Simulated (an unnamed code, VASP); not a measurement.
# NaHF2: VASP beside the unnamed code

Contents of INCAR:

```
SYSTEM = NaHF2
ALGO     = Normal         ! electronic algorithm
EDIFF    = 1E-7           ! SCF threshold, eV
ENCUT    = 520            ! plane-wave cutoff, eV
GGA      = CA             ! functional
ISIF     = 2              ! what is computed and relaxed
ISMEAR   = 0              ! smearing method
LASPH    = .True.         ! aspherical terms in the spheres
LCHARG   = .False.        ! write CHGCAR
LREAL    = .False.        ! projectors in reciprocal space
LWAVE    = .False.        ! write WAVECAR
NBANDS   = 19             ! bands
NELM     = 100            ! most SCF steps
PREC     = Accurate       ! precision mode
SIGMA    = 0.05           ! smearing width, eV
```

Contents of KPOINTS:

```
k-points
0
Gamma
  9 9 9
  0 0 0
```

The input POSCAR:

```
NaHF2
1.0
    1.7284452171      0.9979183114      4.6388706988
   -1.7284452171      0.9979183114      4.6388706988
    0.0000000000     -1.9958366228      4.6388706988
Na H F
1 1 2
Direct
    0.1209925972     -0.0324198687     -0.0885727285
    0.5000000000      0.5000000000      0.5000000000
    0.4100000000      0.4100000000      0.4100000000
    0.5900000000      0.5900000000      0.5900000000
```

Input for the unnamed code:

```yaml
crystal:
  lattice:
    - [1.7284452171, 0.9979183114, 4.6388706988]
    - [-1.7284452171, 0.9979183114, 4.6388706988]
    - [0.0, -1.9958366228, 4.6388706988]
  atoms:
    - { symbol: Na, position: [0.1209925972, -0.0324198687, -0.0885727285] }
    - { symbol: H, position: [0.5, 0.5, 0.5] }
    - { symbol: F, position: [0.41, 0.41, 0.41] }
    - { symbol: F, position: [0.59, 0.59, 0.59] }
basis:
  ecutwfc: 420
kpoints:
  mp_grid: { grid: [9, 9, 9] }
hamiltonian:
  xc: lda
scf:
  occupations: { method: gaussian, width: 0.05 }
output:
  forces: true
  stress: true
  eigenvalues: true
```

Change from the starting cell: all Na atoms moved +0.375 Å, as atom 1 along Cartesian [1 1 0].

Alike in both runs: task single point; functional LDA; k mesh 9 × 9 × 9; occupations gaussian, width 0.05 eV; no spin polarisation.

|  | VASP | unnamed code |
| --- | --- | --- |
| version | VASP 6.6.1 | unnamed code |
| potentials or method | VASP PAW LDA potentials, release 64 (Na_pv, H, F), cutoff 520 eV | scalar-relativistic, plane waves, PAW |
| valence electrons in the cell | 22 | 24 |

|  | VASP | unnamed code | unnamed code less VASP |
| --- | --- | --- | --- |
| gap on the k mesh at the Fermi level (eV) | 6.33 | 6.37 | +0.033 |
| least direct gap on the mesh (eV) | 6.55 | 6.58 | +0.031 |
| pressure (GPa) | -3.7 | -3.8 | -0.08 |
| traceless stress, the component that is largest in VASP (GPa) | -11.00 | -11.41 | -0.409 |
| rms of the force components (eV/Å) | 1.210 | 1.218 | +0.0081 |

LDA's correlation is that of Perdew and Zunger in VASP and of Perdew and Wang (1992) in the unnamed code. Atom by atom the forces differ by 0.024 eV/Å (rms over components). VASP's potentials hold 22 valence electrons a cell and the unnamed code's 24, so a difference there can come from the potentials and not from the codes.
